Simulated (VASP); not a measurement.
Write the native input for VASP 6.6.1 that does the following.

```
Task                   : relaxation of shape and atoms at fixed volume
Functional             : PBE
Dispersion             : D3(BJ)
Potentials or basis    : VASP PAW PBE potentials, release 64 (N)
Cutoff                 : 600 eV
k mesh                 : 9 × 9 × 4
Occupations            : gaussian, width 0.02 eV
Spin                   : no spin polarisation
Dipole correction      : no
Further INCAR settings : ALGO = Normal; EDIFF = 1e-06; IBRION = 2; EDIFFG = -0.01; NSW = 50; ISIF = 4
```

The structure of N lies in POSCAR:

```
N
1.0
    3.6082818987      0.0000000000      0.0000000000
   -1.8041409494      3.1248637883      0.0000000000
    0.0000000000      0.0000000000      7.3283623782
N
4
Direct
    0.3333333333      0.6666666667      0.3243481465
    0.3333333333      0.6666666667      0.1756518535
    0.6666666667      0.3333333333      0.8243481465
    0.6666666667      0.3333333333      0.6756518535
```

One way to write it, as run:

INCAR

```
SYSTEM = N
PREC = Accurate ; ENCUT = 600
EDIFF = 1E-6 ; ISMEAR = 0
SIGMA = 0.02 ; LREAL = .FALSE.
LASPH = .TRUE. ; NELM = 60
ALGO = Normal ; ISIF = 4
LWAVE = .FALSE. ; LCHARG = .FALSE.
GGA = PE ; IVDW = 12
IBRION = 2 ; NSW = 50
EDIFFG = -0.01
```

KPOINTS

```
Automatic mesh
0
G
  9 9 4
  0 0 0
```

Potentials or basis: VASP PAW PBE potentials, release 64 (N).

Command:

```console
$ cat potpaw_PBE.64/N/POTCAR > POTCAR
$ mpirun -np 1 vasp_std > vasp.out
```

Results of the run:

```json
{
 "Pressure after relaxing": "0.2 GPa",
 "Largest force after relaxing": "0.003 eV/Å",
 "Band gap on the k mesh": "6.75 eV (least direct gap 6.85 eV)",
 "Dispersion energy per atom": "-0.062 eV"
}
```

Caveat: the standard files for N, O and F lose accuracy on very short bonds.

Wall time 5.9 min on 1 thread of Intel Xeon 8259CL (shared host), peak memory 0.23 GiB.
